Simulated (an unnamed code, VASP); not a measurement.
One calculation of GaN, two programs

Contents of INCAR:

```
SYSTEM = GaN
  PREC = Accurate
  ENCUT = 520
  EDIFF = 1E-7
  ISMEAR = -1
  SIGMA = 0.02
  LREAL = .FALSE.
  LASPH = .TRUE.
  NELM = 60
  ALGO = Normal
  ISIF = 2
  LWAVE = .FALSE.
  LCHARG = .FALSE.
  GGA = PE
  NBANDS = 26
```

KPOINTS

```
Automatic mesh
0
G
  12 12 6
  0 0 0
```

The input POSCAR:

```
GaN
1.0
    3.1831495813      0.0000000000      0.0000000000
   -1.5915747906      2.7566884014      0.0000000000
    0.0000000000      0.0000000000      5.3925256374
Ga N
2 2
Direct
    0.3333333333      0.6666666667      0.0014344067
    0.6666666667      0.3333333333      0.5014344067
    0.3333333333      0.6666666667      0.3735655933
    0.6666666667      0.3333333333      0.8735655933
```

Input for the unnamed code:

```yaml
crystal:
  lattice:
    - [3.1831495813, 0.0, 0.0]
    - [-1.5915747906, 2.7566884014, 0.0]
    - [0.0, 0.0, 5.3925256374]
  atoms:
    - { symbol: Ga, position: [0.3333333333, 0.6666666667, 0.0014344067] }
    - { symbol: Ga, position: [0.6666666667, 0.3333333333, 0.5014344067] }
    - { symbol: "N", position: [0.3333333333, 0.6666666667, 0.3735655933] }
    - { symbol: "N", position: [0.6666666667, 0.3333333333, 0.8735655933] }
kpoints:
  mp_grid: { grid: [12, 12, 6] }
  band_path:
    path:
      - [0.0, 0.0, 0.0]
      - [0.5, 0.0, 0.0]
      - [0.3333333333, 0.3333333333, 0.0]
      - [0.0, 0.0, 0.5]
      - [0.5, 0.0, 0.5]
      - [0.3333333333, 0.3333333333, 0.5]
    npoints: 1
hamiltonian:
  xc: pbe
scf:
  occupations: { method: fermi_dirac, width: 0.02 }
  n_extra_bands: 5
output:
  forces: true
  stress: true
  eigenvalues: true
```

Change from the starting cell: uniaxial_z strain +4.0%.

Alike in both runs: task single point; functional PBE; k mesh 12 × 12 × 6; occupations fermi-dirac, width 0.02 eV; no spin polarisation.

|  | VASP | unnamed code |
| --- | --- | --- |
| version | VASP 6.6.1 | unnamed code |
| potentials or method | VASP PAW PBE potentials, release 64 (Ga_d, N) | plane waves, PAW |
| plane-wave cutoff (eV) | 520 | 420 |
| valence electrons in the cell | 36 | 36 |

The unnamed code gave:

```
gap on the k mesh at the Fermi level (eV)                     : 1.51
pressure (GPa)                                                : -0.9
traceless stress, the component that is largest in VASP (GPa) : -7.60
rms of the force components (eV/Å)                            : 0.020
```

Which values does VASP return?

gap on the k mesh at the Fermi level (eV): 1.51; pressure (GPa): -0.8; traceless stress, the component that is largest in VASP (GPa): -7.59; rms of the force components (eV/Å): 0.019.

Atom by atom the forces differ by 0.002 eV/Å (rms over components).

Run times:

|  | unnamed code | VASP |
| --- | --- | --- |
| wall time | 2.5 s | not given |
| run on | 4 threads | 1 core |
| processor | Arm Neoverse V1 | Intel Xeon 8259CL |
| launch command | `dft run input.yaml --threads 4 --pin off --max-ram 5529MiB --backend cpu --events-out ev --progress --plain --runs-dir out` | `mpirun -np 1 vasp_std > vasp.out` |

Each run was timed once on a host shared with other jobs, which can slow it. A time includes anything else that the run computed. The unnamed code was a development build.
